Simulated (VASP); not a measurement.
# Mg3S2O (P-4m2) in VASP: a series of runs

Mg3S2O is run at these levels: PBE; tasks: single point.

Everything below comes from runs of VASP 6.6.1. Logs are shortened: lines on timing, memory, paths and dates and some standing lists are left out, and cuts for length are marked.

### 1 The cell of the first run

It takes space group P-4m2 (No. 115, tetragonal). The conventional cell has a = 3.557 Å, b = 3.557 Å, c = 7.729 Å, α = 90.00°, β = 90.00°, γ = 90.00°. Mg (site symmetry 2mm) has 5 S at 2.66 to 2.80 Å and 10 Mg at 3.17 to 3.56 Å and 2 O at 3.40 Å within 3.6 Å. Within 3.6 Å of Mg (site symmetry -4m2) lie 4 O at 2.52 Å and 4 S at 2.70 Å and 8 Mg at 3.40 to 3.56 Å. S (site symmetry 2mm) has 7 Mg at 2.66 to 2.80 Å and 2 O at 2.70 Å and 4 S at 3.56 Å within 3.6 Å. Within 3.6 Å of O (site symmetry -4m2) lie 8 Mg at 2.52 to 3.40 Å and 4 S at 2.70 Å and 4 O at 3.56 Å.

The cell was generated, and may not be a known phase.

### 2 Single point, PBE

File INCAR:

```
SYSTEM = Mg3S2O
  PREC = Accurate
  ENCUT = 520
  EDIFF = 1E-7
  ISMEAR = 0
  SIGMA = 0.1
  LREAL = .FALSE.
  LASPH = .TRUE.
  NELM = 100
  ALGO = Normal
  ISIF = 2
  LWAVE = .FALSE.
  LCHARG = .FALSE.
  GGA = PE
  NBANDS = 21
```

File KPOINTS:

```
Automatic mesh
0
G
  6 6 2
  0 0 0
```

File POSCAR:

```
Mg3S2O
1.0
    3.5572388100      0.0000000000      0.0000000000
    0.0000000000      3.5572388100      0.0000000000
    0.0000000000      0.0000000000      7.7291816000
Mg S O
3 2 1
Direct
    0.5000000000      0.0000000000      0.6250519800
    0.0000000000      0.5000000000      0.3749480200
    0.5000000000      0.5000000000      0.0000000000
    0.5000000000      0.0000000000      0.2626059900
    0.0000000000      0.5000000000      0.7373940100
    0.0000000000      0.0000000000      0.0000000000
```

Potentials or basis: VASP PAW PBE potentials, release 64 (Mg, S, O).

The run is started by

```bash
$ cat potpaw_PBE.64/Mg/POTCAR potpaw_PBE.64/S/POTCAR potpaw_PBE.64/O/POTCAR > POTCAR
$ mpirun -np 1 vasp_std > vasp.out
```

OUTCAR:

```text
SYSTEM = Mg3S2O
   PREC = Accurate
   ENCUT = 520
   EDIFF = 1E-7
   ISMEAR = 0
   LREAL = .FALSE.
   LASPH = .TRUE.
   NELM = 100
   ISIF = 2
   GGA = PE

 ion  position               nearest neighbor table
   1  0.500  0.000  0.625-   5 2.66   5 2.66   5 2.66   5 2.66   4 2.80   2 3.17   2 3.17   2 3.17
                             2 3.17   3 3.40   3 3.40
   2  0.000  0.500  0.375-   4 2.66   4 2.66   4 2.66   4 2.66   5 2.80   1 3.17   1 3.17   1 3.17
                             1 3.17   3 3.40   3 3.40
   3  0.500  0.500  0.000-   6 2.52   6 2.52   6 2.52   6 2.52   5 2.70   5 2.70   4 2.70   4 2.70
                             2 3.40   1 3.40   2 3.40   1 3.40
   4  0.500  0.000  0.263-   2 2.66   2 2.66   2 2.66   2 2.66   3 2.70   3 2.70   1 2.80
   5  0.000  0.500  0.737-   1 2.66   1 2.66   1 2.66   1 2.66   3 2.70   3 2.70   2 2.80
   6  0.000  0.000  0.000-   3 2.52   3 2.52   3 2.52   3 2.52

  LATTYP: Found a simple tetragonal cell.
 ALAT       =     3.5572388100
 C/A-ratio  =     2.1728036865

  Lattice vectors:

 A1 = (   3.5572388100,   0.0000000000,   0.0000000000)
 A2 = (   0.0000000000,   3.5572388100,   0.0000000000)
 A3 = (   0.0000000000,   0.0000000000,   7.7291816000)

Analysis of symmetry for initial positions (statically):
=====================================================================
 Subroutine PRICEL returns:
 Original cell was already a primitive cell.

 Routine SETGRP: Setting up the symmetry group for a
 simple tetragonal supercell.

 Subroutine GETGRP returns: Found  8 space group operations
 (whereof  8 operations were pure point group operations)
 out of a pool of 16 trial point group operations.

The static configuration has the point symmetry D_2d.

Analysis of symmetry for dynamics (positions and initial velocities):
=====================================================================
 Subroutine PRICEL returns:
 Original cell was already a primitive cell.

 Routine SETGRP: Setting up the symmetry group for a
 simple tetragonal supercell.

 Subroutine GETGRP returns: Found  8 space group operations
 (whereof  8 operations were pure point group operations)
 out of a pool of 16 trial point group operations.

The dynamic configuration has the point symmetry D_2d.

 Subroutine INISYM returns: Found  8 space group operations
 (whereof  8 operations are pure point group operations),
 and found     1 'primitive' translations

----------------------------------------------------------------------------------------
[... 100 lines left out ...]
   IBRION =     -1    ionic relax: 0-MD 1-quasi-New 2-CG
   NFREE  =      0    steps in history (QN), initial steepest desc. (CG)
   ISIF   =      2    stress and relaxation
   ISYM   =      2    0-nonsym 1-usesym 2-fastsym
   POTIM  = 0.5000    time-step for ionic-motion
   TEBEG  =    0.0;   TEEND  =   0.0 temperature during run
   PSTRESS=    0.0 pullay stress
   NELECT =      24.0000    total number of electrons
   NUPDOWN=      -1.0000    fix difference up-down
   EMIN   =  10.00;   EMAX   =-10.00  energy-range for DOS
   EFERMI =   0.00;   METHOD = LEGACY
   ISMEAR =     0;   SIGMA  =   0.10  broadening in eV -4-tet -1-fermi 0-gaus
   EFERMI_NEDOS =   21; number of points for ismear=-14 and -15
   IALGO  =     38    algorithm
   IMIX   =      4    mixing-type and parameters
     AMIX     =   0.40;   BMIX     =  1.00
     AMIX_MAG =   1.60;   BMIX_MAG =  1.00
  volume/ion in A,a.u.               =      16.30       110.00
  Fermi-wavevector in a.u.,A,eV,Ry     =   1.024925  1.936827 14.292527  1.050471
  Thomas-Fermi vector in A             =   2.158738
   LORBIT       =      0    0 simple, 1 ext, 2 COOP (PROOUT), +10 PAW based schemes
   GGA     = PE    functional components
   LHFCALC =     F    Hartree Fock is set to
   AEXX    =    0.0000 exact exchange contribution
   IVDW    =     0    specifies the selected vdW correction
   LEPSILON=     F    determine dielectric tensor
   LRPA    =     F    only Hartree local field effects (RPA)
 non-spin polarized calculation
 Gauss-broadening in eV      SIGMA  =   0.10
  energy-cutoff  :      520.00
  volume of cell :       97.80
 maximum number of plane-waves:      2669
 NGX is ok and might be reduce to    28

 number of electron      24.0000004 magnetization

 Free energy of the ion-electron system (eV)
  ---------------------------------------------------
  ext. energy  EPLUGINS =         0.00000000
  ---------------------------------------------------
  free energy    TOTEN  =       -23.29674999 eV

  energy without entropy =      -23.29417738  energy(sigma->0) =      -23.29546368

 E-fermi :   4.8935     XC(G=0):  -9.7099

 val. band max:        4.8449593858   @ k =   0.1667   0.1667   0.0000
 cond. band min:       5.4267534955   @ k =   0.5000   0.5000   0.0000
 fundamental gap:      0.5817941097
 Fermi energy:         4.8934818683

 k-point     1 :       0.0000    0.0000    0.0000
  band No.  band energies     occupation
      1     -11.5276      2.00000
      2      -8.8352      2.00000
      3      -8.7943      2.00000
      4      -1.0260      2.00000
      5       0.6574      2.00000
      6       1.7564      2.00000
[... 469 lines left out ...]
     20      12.9949      0.00000
     21      13.9201      0.00000

------------------------ aborting loop because EDIFF is reached ----------------------------------------

  FORCE on cell =-STRESS in cart. coord.  units (eV):
  Direction    XX          YY          ZZ          XY          YZ          ZX
  --------------------------------------------------------------------------------------
  -------------------------------------------------------------------------------------
  Total       -4.9796174     -4.9796174      2.2706100      0.0000000      0.0000000      0.0000000
  in kB      -81.5731074    -81.5731074     37.1957723      0.0000000      0.0000000      0.0000000
  external PRESSURE =     -41.9834809 kB  Pullay stress =       0.0000000 kB

 VOLUME and BASIS-vectors are now :
 -----------------------------------------------------------------------------
  energy-cutoff  :      520.00
  volume of cell :       97.80
      direct lattice vectors                 reciprocal lattice vectors
     3.557238810  0.000000000  0.000000000     0.281116915  0.000000000  0.000000000
     0.000000000  3.557238810  0.000000000     0.000000000  0.281116915  0.000000000
     0.000000000  0.000000000  7.729181600     0.000000000  0.000000000  0.129379804

 POSITION                                       TOTAL-FORCE (eV/Angst)
 -----------------------------------------------------------------------------------
      1.77862      0.00000      4.83114         0.000000      0.000000      0.693476
      0.00000      1.77862      2.89804         0.000000      0.000000     -0.693476
      1.77862      1.77862      0.00000         0.000000      0.000000     -0.000000
      1.77862      0.00000      2.02973         0.000000      0.000000      2.753382
      0.00000      1.77862      5.69945         0.000000     -0.000000     -2.753382
      0.00000      0.00000      0.00000        -0.000000      0.000000     -0.000000
 -----------------------------------------------------------------------------------
    total drift:                               -0.000000     -0.000000      0.000000

  FREE ENERGIE OF THE ION-ELECTRON SYSTEM (eV)
  ---------------------------------------------------
  free  energy   TOTEN  =       -23.2967499894 eV

  energy  without entropy=      -23.2941773752  energy(sigma->0) =      -23.29546368
```

OSZICAR:

```text
N       E                     dE             d eps       ncg     rms          rms(c)
DAV:   1     0.863752831761E+02    0.86375E+02   -0.95142E+03   840   0.959E+02
DAV:   2    -0.194941441410E+02   -0.10587E+03   -0.10033E+03  1117   0.160E+02
DAV:   3    -0.273159947475E+02   -0.78219E+01   -0.77800E+01  1028   0.466E+01
DAV:   4    -0.273901449855E+02   -0.74150E-01   -0.74112E-01  1026   0.520E+00
[... 11 lines left out ...]
DAV:  16    -0.232967513659E+02   -0.43246E-07   -0.18195E-05  1075   0.191E-02    0.164E-02
DAV:  17    -0.232967512537E+02    0.11227E-06   -0.43093E-07   975   0.372E-03    0.151E-02
DAV:  18    -0.232967505412E+02    0.71247E-06   -0.69471E-07   925   0.415E-03    0.996E-03
DAV:  19    -0.232967500441E+02    0.49712E-06   -0.39067E-06   935   0.930E-03    0.268E-03
DAV:  20    -0.232967499894E+02    0.54629E-07   -0.12159E-07   631   0.209E-03
   1 F= -.23296750E+02 E0= -.23295464E+02  d E =-.257261E-02
```

stdout:

```text
POSCAR found type information on POSCAR MgS O
 POSCAR found :  3 types and       6 ions
 scaLAPACK will be used
 LDA part: xc-table for (Slater+PW92), standard interpolation
 POSCAR, INCAR and KPOINTS ok, starting setup
 FFT: planning ... GRIDC
 FFT: planning ... GRID_SOFT
 FFT: planning ... GRID
 WAVECAR not read
 entering main loop
```

It took 26 s on 1 thread of Intel Xeon 6975P-C (Granite Rapids), shared host; peak memory 0.21 GiB.

What came out:

| Property | Result |
| --- | --- |
| Free energy | -23.2967 eV |
| Pressure | -4.2 GPa |
| Largest force | 2.753 eV/Å |
| Band gap on the k mesh | zero (bands 12 and 13 overlap by 0.16 eV) |

Forces in eV/Å, atoms in the order of the input:
```
Mg   0.000  0.000  0.693
Mg   0.000  0.000 -0.693
Mg   0.000  0.000  0.000
S    0.000  0.000  2.753
S    0.000  0.000 -2.753
O    0.000  0.000  0.000
```

Caveat: the k points lie up to 0.41 Å⁻¹ apart; semilocal functionals underestimate gaps, and a narrow one can read as zero; forces of over 1 eV/Å act on the atoms, so gaps and moduli don't describe the material at rest.

### 3 Single point, PBE

File INCAR:

```
SYSTEM = Mg3S2O
PREC = Accurate
ENCUT = 520
EDIFF = 1E-7
ISMEAR = 0
SIGMA = 0.1
LREAL = .False.
LASPH = .True.
NELM = 100
ALGO = Normal
ISIF = 2
LWAVE = .False.
LCHARG = .False.
GGA = PE
NBANDS = 36
```

File KPOINTS:

```
regular mesh
0
Gamma
  4 4 1
  0 0 0
```

File POSCAR:

```
Mg3S2O
1.0
    3.3667005745      0.0000000000      0.0000000000
    0.0000000000      3.3667005745      0.0000000000
    0.0000000000      0.0000000000     20.1689841822
Mg S O
6 4 2
Direct
    0.5000000000      0.0000000000      0.3056929944
    0.5000000000      0.0000000000      0.8056929944
    1.0000000000      0.5000000000      0.1943070056
    0.0000000000      0.5000000000      0.6943070056
    0.5000000000      0.5000000000      0.0000000000
    0.5000000000      0.5000000000      0.5000000000
    0.5000000000      0.0000000000      0.1748365694
    0.5000000000      0.0000000000      0.6748365694
    1.0000000000      0.5000000000      0.3251634306
    1.0000000000      0.5000000000      0.8251634306
    0.0000000000      0.0000000000      0.0000000000
    0.0000000000      0.0000000000      0.5000000000
```

Potentials or basis: VASP PAW PBE potentials, release 64 (Mg, S, O).

The run is started by

```bash
$ cat potpaw_PBE.64/Mg/POTCAR potpaw_PBE.64/S/POTCAR potpaw_PBE.64/O/POTCAR > POTCAR
$ mpirun -np 1 vasp_std > vasp.out
```

Run time: 47 s. Hardware: 1 thread of Intel Xeon 6975P-C (Granite Rapids), shared host; peak memory 0.35 GiB.

It converged, with:

```yaml
Free_energy: -50.9151 eV
Pressure: -0.1 GPa
Largest_force: 0.022 eV/Å
Band_gap_on_the_k_mesh: 1.30 eV
```

Forces in eV/Å, atoms in the order of the input:
```
Mg   0.000  0.000 -0.015
Mg   0.000  0.000 -0.015
Mg   0.000  0.000  0.015
Mg   0.000  0.000  0.015
Mg   0.000  0.000  0.000
Mg   0.000  0.000  0.000
S    0.000  0.000  0.022
S    0.000  0.000  0.022
S    0.000  0.000 -0.022
S    0.000  0.000 -0.022
O    0.000  0.000  0.000
O    0.000  0.000  0.000
```

Stress tensor (GPa, compression positive):
```
-0.02  0.00  0.00
 0.00 -0.02  0.00
 0.00  0.00 -0.18
```

Levels at points of the mesh, in eV from the valence-band top:
| k point | band 21 | band 22 | band 23 | band 24 | band 25 | band 26 | band 27 | band 28 |
| --- | --- | --- | --- | --- | --- | --- | --- | --- |
| (0.00, 0.00, 0.00) | -0.51 | -0.51 | -0.51 | -0.51 | 1.30 | 1.88 | 3.35 | 4.05 |
| (0.50, 0.00, 0.00) | -0.40 | -0.37 | -0.37 | -0.31 | 3.11 | 3.34 | 3.59 | 3.93 |
| (0.50, 0.50, 0.00) | -1.83 | -1.83 | -0.02 | 0.00 | 2.40 | 2.40 | 2.45 | 2.45 |

Caveat: the k points lie up to 0.47 Å⁻¹ apart.

### 4 Single point, PBE

This run uses another cell than the first one, of 19.05 Å³/atom.

File INCAR:

```
  ALGO = Normal
  EDIFF = 1E-7
  ENCUT = 520
  GGA = PE
  ISIF = 2
  ISMEAR = 0
  LASPH = True
  LCHARG = False
  LREAL = False
  LWAVE = False
  NBANDS = 21
  NELM = 80
  PREC = Accurate
  SIGMA = 0.02
```

File KPOINTS:

```
k-points
0
Gamma
  8 8 4
```

File POSCAR:

```
Mg3S2O
1.0
    3.3667005745      0.0000000000      0.0000000000
    0.0000000000      3.3667005745      0.0000000000
    0.0000000000      0.0000000000     10.0844920911
Mg S O
3 2 1
Direct
    0.5000000000      0.0000000000      0.6113859888
    0.0000000000      0.5000000000      0.3886140112
    0.5000000000      0.5000000000      0.0000000000
    0.5000000000      0.0000000000      0.3496731388
    0.0000000000      0.5000000000      0.6503268612
    0.0000000000      0.0000000000      0.0000000000
```

The run is started by

```bash
$ cat potpaw_PBE.64/Mg/POTCAR potpaw_PBE.64/S/POTCAR potpaw_PBE.64/O/POTCAR > POTCAR
$ mpirun -np 1 vasp_std > vasp.out
```

Wall time 56 s (1 thread of Intel Xeon 6975P-C (Granite Rapids), shared host); peak memory 0.3 GiB.

Results (log left out):

```yaml
Free_energy: -25.5428 eV
Pressure: -0.2 GPa
Largest_force: 0.019 eV/Å
Band_gap_on_the_k_mesh: 1.32 eV (least direct gap 1.83 eV)
```

Forces on the atoms (eV/Å):
```
Mg   0.000  0.000 -0.019
Mg   0.000  0.000  0.019
Mg   0.000  0.000  0.000
S    0.000  0.000  0.003
S    0.000  0.000 -0.003
O    0.000  0.000  0.000
```

Stress tensor (GPa, compression positive):
```
-0.26  0.00  0.00
 0.00 -0.26  0.00
 0.00  0.00 -0.12
```

Levels at points of the mesh, in eV from the valence-band top:
```tsv
k point	band 10	band 11	band 12	band 13	band 14	band 15
(0.00, 0.00, 0.00)	-0.55	-0.51	-0.51	1.32	4.07	4.09
(0.50, 0.00, 0.00)	-1.02	-0.40	-0.38	3.13	3.95	5.24
(0.50, 0.50, 0.00)	-1.86	-1.86	0.00	2.47	2.47	3.40
(0.00, 0.00, 0.50)	-0.94	-0.51	-0.51	1.89	3.37	4.08
(0.50, 0.00, 0.50)	-1.02	-0.38	-0.31	3.35	3.61	5.06
(0.50, 0.50, 0.50)	-1.83	-1.83	-0.02	2.43	2.43	3.74
```

### 5 Overview

```csv
cell,k mesh,smearing,gap on the mesh (eV),pressure (GPa),largest force (eV/Å)
"a = 3.557, b = 3.557, c = 7.729 Å, 6 atoms, atomic positions A",6 × 6 × 2,gaussian 0.1 eV,none,-4.2,2.75
"a = 3.367, b = 3.367, c = 20.169 Å, 12 atoms, atomic positions B",4 × 4 × 1,gaussian 0.1 eV,1.30,-0.1,0.02
"a = 3.367, b = 3.367, c = 10.084 Å, 6 atoms, atomic positions C",8 × 8 × 4,gaussian 0.02 eV,1.32,-0.2,0.02
```

Alike in all rows: task single point; level PBE; potentials or basis VASP PAW PBE potentials, release 64 (Mg, S, O); no spin polarisation; cutoff (eV) 520.

Caveats: some runs use coarse meshes; semilocal functionals underestimate gaps, and a narrow one can read as zero (at least some runs); forces of over 1 eV/Å act on the atoms, so gaps and moduli don't describe the material at rest (at least some runs).

Absolute energies hang on the potentials; compare differences alone.

The gap in the log of VASP goes by the Fermi energy; the results here count the filled bands.